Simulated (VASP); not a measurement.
# Mo (Im-3m) in VASP: notebook

The runs below take Mo through relaxation of cell and atoms, single point, with PBE.

Everything below comes from runs of VASP 6.6.1. Logs are shortened: lines on timing, memory, paths and dates and some standing lists are left out, and cuts for length are marked.

## (1) The cell of the first run

It takes space group Im-3m (No. 229, cubic). Conventional cell: a = 3.163 Å, b = 3.163 Å, c = 3.163 Å, α = 90.00°, β = 90.00°, γ = 90.00°. Within 3.6 Å of Mo (site symmetry m-3m) lie 14 Mo at 2.74 to 3.16 Å.

## (2) Relaxation of cell and atoms, PBE

The input, INCAR:

```
SYSTEM = Mo
ALGO = Normal
EDIFF = 1E-7
EDIFFG = -0.002
ENCUT = 500
GGA = PE
GGA_COMPAT = .FALSE.
IBRION = 2
ISIF = 3
ISMEAR = 0
LASPH = .TRUE.
LCHARG = .FALSE.
LREAL = .FALSE.
LWAVE = .FALSE.
NELM = 120
NELMIN = 4
NSW = 100
PREC = Accurate
SIGMA = 0.1
```

The input, KPOINTS:

```
k-points
0
G
  18 18 18
  0 0 0
```

The input, POSCAR:

```
Mo
1.0
   -1.5816278922      1.5816278922      1.5816278922
    1.5816278922     -1.5816278922      1.5816278922
    1.5816278922      1.5816278922     -1.5816278922
Mo
1
Direct
    0.0000000000      0.0000000000      0.0000000000
```

Potentials or basis: VASP PAW PBE potentials, release 64 (Mo_sv).

The run is started by

```
cat potpaw_PBE.64/Mo_sv/POTCAR > POTCAR
mpirun -np 1 vasp_std > vasp.out
```

OUTCAR:

```text
SYSTEM = Mo
   EDIFF = 1E-7
   EDIFFG = -0.002
   ENCUT = 500
   GGA = PE
   IBRION = 2
   ISIF = 3
   ISMEAR = 0
   LASPH = .TRUE.
   LREAL = .FALSE.
   NELM = 120
   NELMIN = 4
   NSW = 100
   PREC = Accurate

 ion  position               nearest neighbor table
   1  0.000  0.000  0.000-

  LATTYP: Found a body centered cubic cell.
 ALAT       =     3.1632557844

  Lattice vectors:

 A1 = (  -1.5816278922,   1.5816278922,   1.5816278922)
 A2 = (   1.5816278922,  -1.5816278922,   1.5816278922)
 A3 = (   1.5816278922,   1.5816278922,  -1.5816278922)

Analysis of symmetry for initial positions (statically):
=====================================================================
 Subroutine PRICEL returns:
 Original cell was already a primitive cell.

 Routine SETGRP: Setting up the symmetry group for a
 body centered cubic supercell.

 Subroutine GETGRP returns: Found 48 space group operations
 (whereof 48 operations were pure point group operations)
 out of a pool of 48 trial point group operations.

The static configuration has the point symmetry O_h .

Analysis of symmetry for dynamics (positions and initial velocities):
=====================================================================
 Subroutine PRICEL returns:
 Original cell was already a primitive cell.

 Routine SETGRP: Setting up the symmetry group for a
 body centered cubic supercell.

 Subroutine GETGRP returns: Found 48 space group operations
 (whereof 48 operations were pure point group operations)
 out of a pool of 48 trial point group operations.

The dynamic configuration has the point symmetry O_h .

 Subroutine INISYM returns: Found 48 space group operations
 (whereof 48 operations are pure point group operations),
 and found     1 'primitive' translations

----------------------------------------------------------------------------------------

                                     Primitive cell

  volume of cell :      15.8261

  direct lattice vectors                    reciprocal lattice vectors
    -1.581627892  1.581627892  1.581627892     0.000000000  0.316129984  0.316129984
     1.581627892 -1.581627892  1.581627892     0.316129984  0.000000000  0.316129984
     1.581627892  1.581627892 -1.581627892     0.316129984  0.316129984  0.000000000

  length of vectors
     2.739459868  2.739459868  2.739459868     0.447075311  0.447075311  0.447075311

  position of ions in fractional coordinates (direct lattice)
     0.000000000  0.000000000  0.000000000

  ion indices of the primitive-cell ions
   primitive index   ion index
                 1           1

----------------------------------------------------------------------------------------

 KPOINTS: k-points

Automatic generation of k-mesh.
 Grid dimensions read from file:
 generate k-points for:   18   18   18

 Generating k-lattice:

  Cartesian coordinates                     Fractional coordinates (reciprocal lattice)
     0.000000000  0.017562777  0.017562777     0.055555556  0.000000000  0.000000000
     0.017562777  0.000000000  0.017562777     0.000000000  0.055555556  0.000000000
     0.017562777  0.017562777  0.000000000     0.000000000  0.000000000  0.055555556

  Length of vectors
     0.024837517  0.024837517  0.024837517

  Shift w.r.t. Gamma in fractional coordinates (k-lattice)
     0.000000000  0.000000000  0.000000000

 Subroutine IBZKPT returns following result:
 ===========================================

 Found    195 irreducible k-points:

 Following reciprocal coordinates:
            Coordinates               Weight
  0.000000  0.000000  0.000000      1.000000
  0.055556  0.000000  0.000000     12.000000
  0.111111  0.000000  0.000000     12.000000
  0.166667  0.000000  0.000000     12.000000
  0.222222  0.000000  0.000000     12.000000
  0.277778  0.000000  0.000000     12.000000
[... 16 lines left out ...]
  0.333333  0.111111  0.000000     48.000000
  0.388889  0.111111  0.000000     48.000000
 [... further k-points ...]
   k-points           NKPTS =    195   k-points in BZ     NKDIM =    195   number of bands    NBANDS=     11
   number of dos      NEDOS =    301   number of ions     NIONS =      1
   total plane-waves  NPLWV =   8000
   dimension x,y,z NGX =    20 NGY =   20 NGZ =   20
   dimension x,y,z NGXF=    40 NGYF=   40 NGZF=   40
   ions per type =               1
   NGX,Y,Z   is equivalent  to a cutoff of  12.14, 12.14, 12.14 a.u.
   NGXF,Y,Z  is equivalent  to a cutoff of  24.27, 24.27, 24.27 a.u.
 SYSTEM =  Mo
   PREC   = accura    normal or accurate (medium, high low for compatibility)
   ISTART =      0    job   : 0-new  1-cont  2-samecut
   ICHARG =      2    charge: 1-file 2-atom 10-const
   ISPIN  =      1    spin polarized calculation?
   LNONCOLLINEAR =      F non collinear calculations
   LSORBIT =      F    spin-orbit coupling
   LASPH  =      T    aspherical Exc in radial PAW
   ENCUT  =  500.0 eV  36.75 Ry    6.06 a.u.   4.99  4.99  4.99*2*pi/ulx,y,z
   NELM   =    120;   NELMIN=  4; NELMDL= -5     # of ELM steps
   EDIFF  = 0.1E-06   stopping-criterion for ELM
   LREAL  =      F    real-space projection
   EDIFFG = -.2E-02   stopping-criterion for IOM
   NSW    =    100    number of steps for IOM
   IBRION =      2    ionic relax: 0-MD 1-quasi-New 2-CG
   NFREE  =      1    steps in history (QN), initial steepest desc. (CG)
   ISIF   =      3    stress and relaxation
   ISYM   =      2    0-nonsym 1-usesym 2-fastsym
   POTIM  = 0.5000    time-step for ionic-motion
   TEBEG  =    0.0;   TEEND  =   0.0 temperature during run
   PSTRESS=    0.0 pullay stress
   NELECT =      14.0000    total number of electrons
   NUPDOWN=      -1.0000    fix difference up-down
   EMIN   =  10.00;   EMAX   =-10.00  energy-range for DOS
   EFERMI =   0.00;   METHOD = LEGACY
   ISMEAR =     0;   SIGMA  =   0.10  broadening in eV -4-tet -1-fermi 0-gaus
   EFERMI_NEDOS =   21; number of points for ismear=-14 and -15
   IALGO  =     38    algorithm
   IMIX   =      4    mixing-type and parameters
     AMIX     =   0.40;   BMIX     =  1.00
     AMIX_MAG =   1.60;   BMIX_MAG =  1.00
  volume/ion in A,a.u.               =      15.83       106.80
  Fermi-wavevector in a.u.,A,eV,Ry     =   1.571544  2.969787 33.602994  2.469750
  Thomas-Fermi vector in A             =   2.673112
   LORBIT       =      0    0 simple, 1 ext, 2 COOP (PROOUT), +10 PAW based schemes
   GGA     = PE    functional components
   LHFCALC =     F    Hartree Fock is set to
   AEXX    =    0.0000 exact exchange contribution
   IVDW    =     0    specifies the selected vdW correction
   LEPSILON=     F    determine dielectric tensor
   LRPA    =     F    only Hartree local field effects (RPA)
 conjugate gradient relaxation of ions
 non-spin polarized calculation
 Gauss-broadening in eV      SIGMA  =   0.10
  energy-cutoff  :      500.00
  volume of cell :       15.83
 maximum number of plane-waves:       418
   NGX =  9   NGY =  9   NGZ =  9

--------------------------------------- Ionic step        1  -------------------------------------------

 number of electron      14.0000004 magnetization

 Free energy of the ion-electron system (eV)
  ---------------------------------------------------
  ext. energy  EPLUGINS =         0.00000000
  ---------------------------------------------------
  free energy    TOTEN  =       -10.93500469 eV

  energy without entropy =      -10.93231920  energy(sigma->0) =      -10.93366195

------------------------ aborting loop because EDIFF is reached ----------------------------------------

  FORCE on cell =-STRESS in cart. coord.  units (eV):
  Direction    XX          YY          ZZ          XY          YZ          ZX
  --------------------------------------------------------------------------------------
  -------------------------------------------------------------------------------------
  Total       -0.0166135     -0.0166135     -0.0166135      0.0000000      0.0000000      0.0000000
  in kB       -1.6818946     -1.6818946     -1.6818946      0.0000000      0.0000000      0.0000000
  external PRESSURE =      -1.6818946 kB  Pullay stress =       0.0000000 kB
[... 55 lines left out ...]
  energy  without entropy=      -10.9323166567  energy(sigma->0) =      -10.93364442

--------------------------------------- Ionic step        3  -------------------------------------------

 number of electron      14.0000004 magnetization

 Free energy of the ion-electron system (eV)
  ---------------------------------------------------
  ext. energy  EPLUGINS =         0.00000000
  ---------------------------------------------------
  free energy    TOTEN  =       -10.93501045 eV

  energy without entropy =      -10.93233339  energy(sigma->0) =      -10.93367192

 E-fermi :  12.4234     XC(G=0): -13.3247

 val. band max:       12.4016053117   @ k =   0.3889   0.1111   0.0000
 cond. band min:      12.4277534883   @ k =  -0.3889   0.4444   0.2778
 fundamental gap:      0.0261481766
 Fermi energy:        12.4233992014

 k-point     1 :       0.0000    0.0000    0.0000
  band No.  band energies     occupation
      1     -48.8732      2.00000
      2     -22.1661      2.00000
      3     -22.1661      2.00000
      4     -22.1661      2.00000
      5       5.2093      2.00000
      6      11.0646      2.00000
      7      11.0646      2.00000
      8      11.0646      2.00000
      9      14.0473      0.00000
     10      14.0473      0.00000
     11      27.2204      0.00000
[... 309 lines left out ...]
 k-point    24 :       0.3889    0.1111    0.0000
  band No.  band energies     occupation
      1     -48.6208      2.00000
      2     -23.4314      2.00000
      3     -22.6343      2.00000
      4     -22.2353      2.00000
      5       7.5590      2.00000
      6       9.2139      2.00000
      7      12.4016      1.24208
      8      13.9469      0.00000
      9      15.0617      0.00000
     10      17.7108      0.00000
     11      23.9629      0.00000

 [... further k-points ...]

------------------------ aborting loop because EDIFF is reached ----------------------------------------

  FORCE on cell =-STRESS in cart. coord.  units (eV):
  Direction    XX          YY          ZZ          XY          YZ          ZX
  --------------------------------------------------------------------------------------
  -------------------------------------------------------------------------------------
  Total        0.0009494      0.0009494      0.0009494      0.0000000     -0.0000000      0.0000000
  in kB        0.0961755      0.0961755      0.0961755      0.0000000     -0.0000000      0.0000000
  external PRESSURE =       0.0961755 kB  Pullay stress =       0.0000000 kB
[... 16 lines left out ...]
  FREE ENERGIE OF THE ION-ELECTRON SYSTEM (eV)
  ---------------------------------------------------
  free  energy   TOTEN  =       -10.9350104529 eV

  energy  without entropy=      -10.9323333930  energy(sigma->0) =      -10.93367192

 reached required accuracy - stopping structural energy minimisation
```

Wall time 51 s (1 thread of Intel Xeon 8481C, shared host); peak memory 0.15 GiB.

Results:

| Item | Value |
| --- | --- |
| Free energy | -10.9350 eV |
| Relaxed volume | 15.82 Å³/atom |
| Relaxed cell | a = 2.739 Å, b = 2.739 Å, c = 2.739 Å, α = 109.47°, β = 109.47°, γ = 109.47° |
| Space group after relaxing (to 0.1 Å) | Im-3m (No. 229) |
| Energy gained by relaxing | 0.0 meV/atom |
| Ionic steps | 3 |
| Pressure after relaxing | 0.0 GPa |
| Band gap on the k mesh | zero (bands 7 and 8 overlap by 5.26 eV) |

Final structure:
```xyz
1
Lattice="-1.5813 1.5813 1.5813 1.5813 -1.5813 1.5813 1.5813 1.5813 -1.5813" Properties=species:S:1:pos:R:3 pbc="T T T"
Mo    0.0000    0.0000    0.0000
```

Levels at points of the mesh, in eV from the Fermi level:
```csv
k point,band 5,band 6,band 7,band 8,band 9,band 10
"(0.00, 0.00, 0.00)",-7.21,-1.36,-1.36,-1.36,1.62,1.62
"(0.50, 0.00, 0.00)",-5.27,-3.36,1.57,1.65,2.27,4.64
"(0.50, 0.50, 0.50)",-5.37,-5.37,3.90,3.90,3.90,8.96
```

## (3) Single point, PBE

This run uses another cell than the first one, of 15.78 Å³/atom.

The input, INCAR:

```
PREC = Accurate
ENCUT = 500
EDIFF = 1E-6
ISMEAR = 0
SIGMA = 0.1
LREAL = False
LASPH = True
NELM = 120
ALGO = Normal
ISIF = 2
LWAVE = False
LCHARG = False
GGA = PE
NBANDS = 13
GGA_COMPAT = False
```

The input, KPOINTS:

```
Automatic mesh
0
Gamma
  18 18 18
```

The input, POSCAR:

```
Mo
1.0
   -1.5802308399      1.5802308399      1.5802308399
    1.5802308399     -1.5802308399      1.5802308399
    1.5802308399      1.5802308399     -1.5802308399
Mo
1
Direct
    0.0000000000      0.0000000000      0.0000000000
```

Potentials or basis: VASP PAW PBE potentials, release 64 (Mo_sv).

The run is started by

```
cat potpaw_PBE.64/Mo_sv/POTCAR > POTCAR
mpirun -np 1 vasp_std > vasp.out
```

It took 18 s on 1 thread of Intel Xeon 8481C, shared host; peak memory 0.15 GiB.

The run converged. Its results:

| Property | Result |
| --- | --- |
| Free energy | -10.9349 eV |
| Pressure | 0.5 GPa |
| Band gap on the k mesh | zero (bands 7 and 8 overlap by 5.27 eV) |

Levels at points of the mesh, in eV from the Fermi level:
```
           k point  band 3  band 4  band 5  band 6  band 7  band 8  band 9  band 10  band 11  band 12
(0.00, 0.00, 0.00)  -34.59  -34.59   -7.22   -1.36   -1.36   -1.36    1.63     1.63    14.80    14.80
(0.50, 0.00, 0.00)  -35.02  -34.60   -5.28   -3.37    1.57    1.65    2.27     4.66    11.48    11.92
(0.50, 0.50, 0.50)  -35.52  -35.52   -5.38   -5.38    3.91    3.91    3.91     8.97     8.97     8.97
```

The gap in the log of VASP goes by the Fermi energy; the results here count the filled bands.